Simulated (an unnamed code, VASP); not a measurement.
Ge2Sb2O in VASP and in the unnamed code

```
Ge Sb O
1.0
    -2.94480    2.94480    3.25315
     2.94480   -2.94480    3.25315
     2.94480    2.94480   -3.25315
Ge Sb O
2 2 1
Direct
  0.72285 0.72285 0.00000
  0.27715 0.27715 0.00000
  0.75000 0.25000 0.50000
  0.25000 0.75000 0.50000
  0.00000 0.00000 0.00000
```

Change from the starting cell: species swapped into the TbNi2Ge2 type (I4/mmm, No. 139).

Alike in both runs: task relaxation of cell and atoms; functional PBE; k mesh 10 × 10 × 10; occupations gaussian, width 0.1 eV; no spin polarisation.

|  | VASP | unnamed code |
| --- | --- | --- |
| version | VASP 6.6.1 | unnamed code |
| potentials or method | VASP PAW PBE potentials, release 64 (Ge_d, Sb, O) | scalar-relativistic, plane waves, PAW |
| plane-wave cutoff (eV) | 600 | 420 |
| valence electrons in the cell | 44 | 64 |

|  | VASP | unnamed code | unnamed code less VASP |
| --- | --- | --- | --- |
| gap on the k mesh at the Fermi level, each at its own relaxed structure (eV) | none | none | - |
| relaxed volume (Å³/atom) | 22.57 | 22.64 | +0.071 |
| relaxed length of the cell vector where the two differ most in proportion (Å) | 5.284 | 5.290 | +0.0055 |

A gap of «none» marks a metal or a gap that the smearing closes. VASP's potentials hold 44 valence electrons a cell and the unnamed code's 64, so a difference there can come from the potentials and not from the codes.

Neither program's run includes spin-orbit coupling.

How long it took:

- unnamed code: 81 s of wall time on 1 thread of an Intel Xeon 6975P-C (Granite Rapids), started by `dft run input.yaml --threads 1 --pin off --max-ram 2560MiB --backend cpu --events-out ev --progress --plain --runs-dir out`.

Each run was timed once on a shared host, so it is rough. The unnamed code's time covers its whole relaxation, of 6 steps. The unnamed code was a development build. These times show the scale of the cost.
